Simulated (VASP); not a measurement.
**CuSi16 (a cell with a defect): single point with PBEsol**

CuSi16 (a cell with a defect):

```
Si Cu
1.0
     0.00000    5.43000    5.43000
     5.43000    0.00000    5.43000
     5.43000    5.43000    0.00000
Si Cu
16 1
Cartesian
  0.0912 -0.1106 0.0894
  1.3791 1.3811 1.3821
  2.6879 2.7348 -0.0137
  4.0415 4.0272 1.3983
  2.7387 0.0384 2.7367
  4.1527 1.2137 4.1381
  5.3514 2.6372 2.7628
  6.7486 4.0756 4.0661
  -0.0186 2.7293 2.6952
  1.4007 4.0211 4.0425
  2.7057 5.4404 2.7082
  4.0329 6.8302 4.0411
  2.7723 2.6283 5.3455
  4.0693 4.0703 6.7483
  5.3809 5.4598 5.3818
  6.7683 6.7560 6.7640
  7.0196 9.2121 7.0106
```

- Program: VASP 6.6.1
- Task: single point
- Functional: PBEsol
- Potentials or basis: VASP PAW PBE potentials, release 64 (Si, Cu)
- Cutoff: 520 eV
- k mesh: 2 × 2 × 2
- Occupations: fermi-dirac, width 0.02 eV
- Spin: collinear spin, zero start
- Starting moments: [0.0, 0.0, 0.0, 0.0, 0.0, 0.0, 0.0, 0.0, 0.0, 0.0, 0.0, 0.0, 0.0, 0.0, 0.0, 0.0, 0.0] μB

The pressure is 2.3 GPa. The largest force is 0.102 eV/Å. The net moment is 0.00 μB per cell and the valence electrons inside the program's atomic spheres are Si 1.69, 1.70, 1.71, 1.68 (each value once); Cu 10.14.

Forces on the atoms (eV/Å):
```
Si   0.006 -0.014  0.004
Si   0.003  0.016  0.005
Si  -0.004 -0.002 -0.027
Si  -0.015 -0.011  0.001
Si   0.022  0.027  0.022
Si   0.020  0.004  0.030
Si  -0.022 -0.008  0.003
Si  -0.003  0.010  0.002
Si  -0.022  0.002 -0.005
Si   0.002 -0.011 -0.015
Si  -0.011  0.007 -0.010
Si  -0.010  0.004 -0.015
Si   0.000 -0.005 -0.024
Si   0.006  0.011 -0.002
Si  -0.025  0.018 -0.023
Si  -0.016 -0.014 -0.013
Cu   0.068 -0.034  0.067
```

Stress tensor (GPa, compression positive):
```
 2.25  0.34 -0.26
 0.34  2.26  0.29
-0.26  0.29  2.27
```

Levels at points of the mesh, in eV from the Fermi level:
Spin up:
| k point | band 34 | band 35 | band 36 | band 37 | band 38 | band 39 | band 40 | band 41 |
| --- | --- | --- | --- | --- | --- | --- | --- | --- |
| (0.00, 0.00, 0.00) | -1.40 | -1.12 | -0.59 | -0.47 | -0.44 | -0.14 | 0.02 | 0.02 |
| (0.50, 0.00, 0.00) | -1.35 | -1.30 | -1.25 | -1.21 | 0.01 | 0.61 | 0.72 | 0.80 |
| (0.00, 0.50, 0.00) | -1.34 | -1.34 | -1.05 | -1.01 | -0.02 | 0.48 | 0.80 | 0.83 |
| (0.00, 0.00, 0.50) | -1.35 | -1.30 | -1.25 | -1.20 | 0.02 | 0.60 | 0.72 | 0.79 |
| (0.50, 0.50, 0.50) | -1.34 | -1.30 | -1.27 | -1.18 | 0.04 | 0.57 | 0.72 | 0.78 |
| (0.50, 0.50, 0.00) | -1.93 | -1.92 | -1.88 | -1.49 | 0.14 | 0.48 | 1.47 | 1.52 |
| (0.00, 0.50, 0.50) | -1.94 | -1.92 | -1.88 | -1.49 | 0.14 | 0.48 | 1.47 | 1.52 |
| (0.50, 0.00, 0.50) | -1.94 | -1.91 | -1.88 | -1.47 | 0.13 | 0.48 | 1.47 | 1.52 |
Spin down:
| k point | band 33 | band 34 | band 35 | band 36 | band 37 | band 38 | band 39 | band 40 | band 41 | band 42 |
| --- | --- | --- | --- | --- | --- | --- | --- | --- | --- | --- |
| (0.00, 0.00, 0.00) | -1.43 | -1.40 | -1.12 | -0.59 | -0.47 | -0.44 | -0.14 | 0.02 | 0.02 | 0.11 |
| (0.50, 0.00, 0.00) | -2.47 | -1.35 | -1.30 | -1.25 | -1.21 | 0.01 | 0.61 | 0.72 | 0.80 | 0.87 |
| (0.00, 0.50, 0.00) | -2.54 | -1.34 | -1.34 | -1.05 | -1.01 | -0.02 | 0.48 | 0.80 | 0.83 | 0.94 |
| (0.00, 0.00, 0.50) | -2.47 | -1.35 | -1.30 | -1.25 | -1.20 | 0.02 | 0.60 | 0.72 | 0.79 | 0.87 |
| (0.50, 0.50, 0.50) | -2.46 | -1.34 | -1.30 | -1.27 | -1.18 | 0.04 | 0.57 | 0.72 | 0.78 | 0.87 |
| (0.50, 0.50, 0.00) | -2.30 | -1.93 | -1.92 | -1.88 | -1.49 | 0.14 | 0.48 | 1.47 | 1.52 | 1.62 |
| (0.00, 0.50, 0.50) | -2.30 | -1.94 | -1.92 | -1.88 | -1.49 | 0.14 | 0.48 | 1.47 | 1.52 | 1.62 |
| (0.50, 0.00, 0.50) | -2.29 | -1.94 | -1.91 | -1.88 | -1.47 | 0.13 | 0.49 | 1.47 | 1.52 | 1.61 |

Run time: 7 min on 1 thread of AMD EPYC 9R45 96-Core Processor (Zen 5), on a shared host, peak memory 0.69 GiB.

Caveat: the k points lie up to 0.50 Å⁻¹ apart; no moment was typed at the start, so none could form; the PAW data sets were made with another functional, which shifts forces and pressure a little.
